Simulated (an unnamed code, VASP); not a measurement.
**SrTiO3 in VASP and in the unnamed code**

```xyz
10
Lattice="-3.9364 0.0000 -3.9364 0.0000 -3.9364 -3.9364 -3.9364 -3.9364 0.0000" Properties=species:S:1:pos:R:3 pbc="T T T"
Sr    0.0000    0.0000    0.0185
Sr   -3.9364   -3.9364   -3.9179
Ti   -1.9682   -1.9682   -1.8824
Ti   -5.9046   -5.9046   -5.8188
O     0.0000   -1.9682   -2.0821
O    -3.9364   -1.9682   -2.0821
O    -1.9682   -3.9364   -2.0821
O    -1.9682    0.0000   -2.0821
O    -1.9682   -1.9682   -0.1300
O    -1.9682   -1.9682   -4.0664
```

Change from the starting cell: mode 1 (-138.1 1/cm) frozen in, largest displacement -0.130 Å.

Alike in both runs: task single point; functional PBE; k mesh 6 × 6 × 6; occupations gaussian, width 0.05 eV; no spin polarisation.

```csv
,VASP,unnamed code
version,VASP 6.6.1,unnamed code
potentials or method,"VASP PAW PBE potentials, release 64 (Sr_sv, Ti_sv, O)","scalar-relativistic, plane waves, PAW"
plane-wave cutoff (eV),520,420
valence electrons in the cell,80,80
```

```tsv
	VASP	unnamed code	unnamed code less VASP
gap on the k mesh at the Fermi level (eV)	1.92	1.96	+0.033
least direct gap on the mesh (eV)	1.92	1.96	+0.033
pressure (GPa)	3.9	3.3	-0.63
traceless stress, the component that is largest in VASP (GPa)	5.66	5.51	-0.150
rms of the force components (eV/Å)	0.521	0.483	-0.0374
```

Atom by atom the forces differ by 0.038 eV/Å (rms over components).

Time and hardware:

- unnamed code: 4.3 s of wall time on 2 threads of an Intel Xeon 6975P-C (Granite Rapids), started by `dft run input.yaml --threads 2 --pin off --max-ram 5120MiB --backend cpu --events-out ev --progress --plain --runs-dir out`.

Each time is that of a single run on a shared host, so it is rough. A run may also have computed things that aren't shown. The unnamed code was a development build.
